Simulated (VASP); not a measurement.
Si, 2 atoms in the cell. The structure is cubic, space group Fd-3m (No. 227). Conventional cell: a = 5.401 Å, b = 5.401 Å, c = 5.401 Å, α = 90.00°, β = 90.00°, γ = 90.00°. Within 3.1 Å of Si (site symmetry -43m) lie 4 Si at 2.34 Å. 

- Program: VASP 6.6.1
- Task: single point
- Functional: LDA
- Potentials or basis: VASP PAW LDA potentials, release 64 (Si)
- Cutoff: 500 eV
- k mesh: 10 × 10 × 10
- Occupations: gaussian, width 0.02 eV
- Spin: no spin polarisation
- Dipole correction: no
- Further INCAR settings: ALGO = Normal; EDIFF = 1e-06; NBANDS = 11

Potentials or basis: VASP PAW LDA potentials, release 64 (Si).

The run is started by

```bash
$ cat potpaw_LDA.64/Si/POTCAR > POTCAR
$ mpirun -np 1 vasp_std > vasp.out
```

Hardware: 1 thread of AMD EPYC (Zen 3), with other jobs on the host.

Q: How long does it take, and how much memory?

A: It took 18 s on 1 thread of AMD EPYC (Zen 3), on a shared host, peak memory 0.11 GiB. Counts: scf iterations 11, k points 47.
